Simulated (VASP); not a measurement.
# Si (Fd-3m) in VASP: single point with PBE0

Aim: the single point of Si with PBE0.

Everything below comes from runs of VASP 6.6.1. Logs are shortened: lines on timing, memory, paths and dates and some standing lists are left out, and cuts for length are marked.

### 1 The cell of the first run

The structure is cubic, space group Fd-3m (No. 227). The conventional cell has a = 5.402 Å, b = 5.402 Å, c = 5.402 Å, α = 90.00°, β = 90.00°, γ = 90.00°. Within 3.1 Å of Si (site symmetry -43m) lie 4 Si at 2.34 Å.

### 2 Single point, PBE0

File POSCAR:

```
Si
1.0
    0.0000000000      2.7009711365      2.7009711365
    2.7009711365      0.0000000000      2.7009711365
    2.7009711365      2.7009711365      0.0000000000
Si
2
Direct
    0.7500000000      0.7500000000      0.7500000000
    0.5000000000      0.5000000000      0.5000000000
```

File INCAR.step1:

```
SYSTEM = Si
PREC = Accurate
ENCUT = 400
EDIFF = 1E-5
ISMEAR = 0
SIGMA = 0.01
LREAL = .False.
LASPH = .True.
NELM = 120
ALGO = Normal
ISIF = 2
LWAVE = .True.
LCHARG = .False.
GGA = PE
NBANDS = 11
GGA_COMPAT = .False.
```

File INCAR.step2:

```
SYSTEM = Si
PREC = Accurate
ENCUT = 400
EDIFF = 1E-6
ISMEAR = 0
SIGMA = 0.01
LREAL = .False.
LASPH = .True.
NELM = 120
ALGO = Normal
ISIF = 2
LWAVE = .False.
LCHARG = .False.
GGA = PE
LHFCALC = .True.
AEXX = 0.25
PRECFOCK = Normal
ISTART = 1
NBANDS = 11
GGA_COMPAT = .False.
```

File KPOINTS:

```
Automatic mesh
0
Gamma
  6 6 6
  0 0 0
```

Potentials or basis: VASP PAW PBE potentials, release 64 (Si).

On the command line:

```console
$ cat potpaw_PBE.64/Si/POTCAR > POTCAR
$ cp INCAR.step1 INCAR
$ mpirun -np 1 vasp_std > vasp.out
$ cp INCAR.step2 INCAR
$ mpirun -np 1 vasp_std > vasp.out
```

OUTCAR:

```text
SYSTEM = Si
   PREC = Accurate
   ENCUT = 400
   EDIFF = 1E-6
   ISMEAR = 0
   LREAL = .False.
   LASPH = .True.
   NELM = 120
   ISIF = 2
   GGA = PE
   LHFCALC = .True.
   AEXX = 0.25
   PRECFOCK = Normal
   ISTART = 1

 ion  position               nearest neighbor table
   1  0.750  0.750  0.750-   2 2.34   2 2.34   2 2.34   2 2.34
   2  0.500  0.500  0.500-   1 2.34   1 2.34   1 2.34   1 2.34

  LATTYP: Found a face centered cubic cell.
 ALAT       =     5.4019422730

  Lattice vectors:

 A1 = (   0.0000000000,   2.7009711365,   2.7009711365)
 A2 = (   2.7009711365,   0.0000000000,   2.7009711365)
 A3 = (   2.7009711365,   2.7009711365,   0.0000000000)

Analysis of symmetry for initial positions (statically):
=====================================================================
 Subroutine PRICEL returns:
 Original cell was already a primitive cell.

 Routine SETGRP: Setting up the symmetry group for a
 face centered cubic supercell.

 Subroutine GETGRP returns: Found 48 space group operations
 (whereof 24 operations were pure point group operations)
 out of a pool of 48 trial point group operations.

The static configuration has the point symmetry T_d .
 The point group associated with its full space group is O_h .

Analysis of symmetry for dynamics (positions and initial velocities):
=====================================================================
 Subroutine PRICEL returns:
 Original cell was already a primitive cell.

 Routine SETGRP: Setting up the symmetry group for a
 face centered cubic supercell.

 Subroutine GETGRP returns: Found 48 space group operations
 (whereof 24 operations were pure point group operations)
 out of a pool of 48 trial point group operations.

The dynamic configuration has the point symmetry T_d .
 The point group associated with its full space group is O_h .

 Subroutine INISYM returns: Found 48 space group operations
 (whereof 24 operations are pure point group operations),
 and found     1 'primitive' translations

----------------------------------------------------------------------------------------

                                     Primitive cell

  volume of cell :      39.4085

  direct lattice vectors                    reciprocal lattice vectors
     0.000000000  2.700971137  2.700971137    -0.185118602  0.185118602  0.185118602
     2.700971137  0.000000000  2.700971137     0.185118602 -0.185118602  0.185118602
[... 93 lines left out ...]
   IALGO  =     38    algorithm
   IMIX   =      1    mixing-type and parameters
     AMIX     =   0.40;   BMIX     =  1.00
     AMIX_MAG =   1.60;   BMIX_MAG =  1.00
  volume/ion in A,a.u.               =      19.70       132.97
  Fermi-wavevector in a.u.,A,eV,Ry     =   0.962147  1.818195 12.595285  0.925727
  Thomas-Fermi vector in A             =   2.091581
   LORBIT       =      0    0 simple, 1 ext, 2 COOP (PROOUT), +10 PAW based schemes
   GGA     = PE    functional components
   LHFCALC =     T    Hartree Fock is set to
   PRECFOCK=normal    Normal, Fast or Accurate (Low or Medium for compatibility)
   ENCUT4O =  -1.0   cutoff for four orbital integrals eV
   NKREDX  =     1    reduce k-point grid by
   NKREDY  =     1    reduce k-point grid by
   NKREDZ  =     1    reduce k-point grid by
   AEXX    =    0.2500 exact exchange contribution
   HFSCREEN=    0.0000 screening length (either q_TF or 0.3 A-1)
   HFSCREENC=   0.0000 screening length for correlation (either q_TF or 0.3 A-1)
   ENCUTFOCK=  -1.0 apply spherical cutoff to Coloumb kernel
   IVDW    =     0    specifies the selected vdW correction
   LEPSILON=     F    determine dielectric tensor
   LRPA    =     F    only Hartree local field effects (RPA)
 non-spin polarized calculation
 Gauss-broadening in eV      SIGMA  =   0.01
  energy-cutoff  :      400.00
  volume of cell :       39.41
 maximum number of plane-waves:       725
 NGX is ok and might be reduce to    28

 number of electron       8.0000001 magnetization

 Free energy of the ion-electron system (eV)
  ---------------------------------------------------
  ext. energy  EPLUGINS =         0.00000000
  ---------------------------------------------------
  free energy    TOTEN  =       -13.56123254 eV

  energy without entropy =      -13.56123254  energy(sigma->0) =      -13.56123254

 E-fermi :   5.3364     XC(G=0):  -7.5027

 val. band max:        5.2924783341   @ k =   0.0000   0.0000   0.0000
 cond. band min:       7.2334845687   @ k =   0.5000   0.5000   0.0000
 fundamental gap:      1.9410062346
 Fermi energy:         5.3363703448

 k-point     1 :       0.0000    0.0000    0.0000
  band No.  band energies     occupation
      1      -8.2124      2.00000
      2       5.2925      2.00000
      3       5.2925      2.00000
      4       5.2925      2.00000
      5       9.3136      0.00000
      6       9.3136      0.00000
      7       9.3136      0.00000
      8      10.5126      0.00000
      9      14.8241      0.00000
     10      14.8241      0.00000
     11      14.8651      0.00000
[... 197 lines left out ...]
 k-point    16 :      -0.3333    0.5000    0.1667
  band No.  band energies     occupation
      1      -3.3798      2.00000
      2      -3.3798      2.00000
      3       1.1971      2.00000
      4       1.1971      2.00000
      5       9.4563      0.00000
      6       9.4563      0.00000
      7      13.9132      0.00000
      8      13.9132      0.00000
      9      18.0459      0.00000
     10      18.0459      0.00000
     11      20.5046      0.00000

------------------------ aborting loop because EDIFF is reached ----------------------------------------

  FORCE on cell =-STRESS in cart. coord.  units (eV):
  Direction    XX          YY          ZZ          XY          YZ          ZX
  --------------------------------------------------------------------------------------
  -------------------------------------------------------------------------------------
  Total        0.4091446      0.4091446      0.4091446      0.0000000     -0.0000000      0.0000000
  in kB       16.6340335     16.6340335     16.6340335      0.0000000     -0.0000000      0.0000000
  external PRESSURE =      16.6340335 kB  Pullay stress =       0.0000000 kB

 VOLUME and BASIS-vectors are now :
 -----------------------------------------------------------------------------
  energy-cutoff  :      400.00
  volume of cell :       39.41
      direct lattice vectors                 reciprocal lattice vectors
     0.000000000  2.700971137  2.700971137    -0.185118602  0.185118602  0.185118602
     2.700971137  0.000000000  2.700971137     0.185118602 -0.185118602  0.185118602
     2.700971137  2.700971137  0.000000000     0.185118602  0.185118602 -0.185118602

 POSITION                                       TOTAL-FORCE (eV/Angst)
 -----------------------------------------------------------------------------------
      4.05146      4.05146      4.05146        -0.000000     -0.000000     -0.000000
      2.70097      2.70097      2.70097         0.000000      0.000000      0.000000
 -----------------------------------------------------------------------------------
    total drift:                               -0.000000     -0.000000     -0.000000

  FREE ENERGIE OF THE ION-ELECTRON SYSTEM (eV)
  ---------------------------------------------------
  free  energy   TOTEN  =       -13.5612325431 eV

  energy  without entropy=      -13.5612325431  energy(sigma->0) =      -13.56123254
```

Run time: 6.9 min. Hardware: 1 thread of Intel Xeon (Emerald Rapids), shared host; peak memory 0.16 GiB.

What came out:

| Quantity | Value |
| --- | --- |
| Free energy | -13.5612 eV |
| Pressure | 1.7 GPa |
| Band gap on the k mesh | 1.94 eV (least direct gap 4.02 eV) |

Caveat: the PAW data sets were made with another functional, which shifts forces and pressure a little.
